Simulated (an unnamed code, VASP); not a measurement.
One calculation of SnTe, two programs

File INCAR:

```
PREC     = Accurate       # precision mode
ENCUT    = 600            # plane-wave cutoff, eV
EDIFF    = 1E-7           # SCF threshold, eV
ISMEAR   = -1             # smearing method
SIGMA    = 0.05           # smearing width, eV
LREAL    = False          # projectors in reciprocal space
LASPH    = True           # aspherical terms in the spheres
NELM     = 80             # most SCF steps
ALGO     = Normal         # electronic algorithm
ISIF     = 3              # what is computed and relaxed
LWAVE    = False          # write WAVECAR
LCHARG   = False          # write CHGCAR
GGA      = PE             # functional
IBRION   = 2              # ionic algorithm
NSW      = 60             # ionic steps
EDIFFG   = -0.005         # ionic threshold
```

The input KPOINTS:

```
regular mesh
0
Gamma
  9 9 5
```

POSCAR

```
SnTe
1.0
    4.3969784454      0.0000000000      0.0000000000
   -2.1984892227      3.8078950336      0.0000000000
    0.0000000000      0.0000000000      7.1670748659
Sn Te
2 2
Direct
    0.3333333333      0.6666666667      0.0000000000
    0.6666666667      0.3333333333      0.5000000000
    0.3333333333      0.6666666667      0.3760000000
    0.6666666667      0.3333333333      0.8760000000
```

Input for the unnamed code:

```yaml
crystal:
  lattice:
    - [4.3969784454, 0.0, 0.0]
    - [-2.1984892227, 3.8078950336, 0.0]
    - [0.0, 0.0, 7.1670748659]
  atoms:
    - { symbol: Sn, position: [0.3333333333, 0.6666666667, 0.0] }
    - { symbol: Sn, position: [0.6666666667, 0.3333333333, 0.5] }
    - { symbol: Te, position: [0.3333333333, 0.6666666667, 0.376] }
    - { symbol: Te, position: [0.6666666667, 0.3333333333, 0.876] }
kpoints:
  mp_grid: { grid: [9, 9, 5] }
scf:
  occupations: { method: fermi_dirac, width: 0.05 }
hamiltonian:
  xc: pbe
  pseudopotentials: { kind: paw }
output:
  forces: true
  stress: true
relax:
  f_tol: 0.005
  max_steps: 40
  cell: {}
```

Alike in both runs: task relaxation of cell and atoms; functional PBE; k mesh 9 × 9 × 5; occupations fermi-dirac, width 0.05 eV; no spin polarisation.

```csv
,VASP,unnamed code
version,VASP 6.6.1,unnamed code
potentials or method,"VASP PAW PBE potentials, release 64 (Sn_d, Te)","PAW with the unnamed code's default frozen-core files, scalar-relativistic"
plane-wave cutoff (eV),600,420
valence electrons in the cell,40,60
```

VASP gave:

* relaxed volume (Å³/atom): 41.70
* relaxed length of the cell vector where the two differ most in proportion (Å): 6.518

Question: Which values does the unnamed code return?

Answer: Relaxed volume (Å³/atom): 41.79; relaxed length of the cell vector where the two differ most in proportion (Å): 6.533.

VASP's potentials hold 40 valence electrons a cell and the unnamed code's 60, so a difference there can come from the potentials and not from the codes.

Spin-orbit coupling is off throughout. Noted on VASP's run: the volume moved by over 15 %.

How long it took:

|  | unnamed code | VASP |
| --- | --- | --- |
| wall time | 159 s | not given |
| run on | 1 thread | 1 core |
| processor | Intel Xeon Platinum 8488C (Sapphire Rapids) | Intel Xeon 8259CL |
| launch command | `dft run input.yaml --threads 1 --pin off --max-ram 3072MiB --backend cpu --events-out ev --progress --plain --runs-dir out` | `mpirun -np 1 vasp_std > vasp.out` |

Each time is that of a single run on a shared host, so it is rough. The unnamed code's time covers its whole relaxation, of 18 steps. The unnamed code was a development build. These times show the scale of the cost.
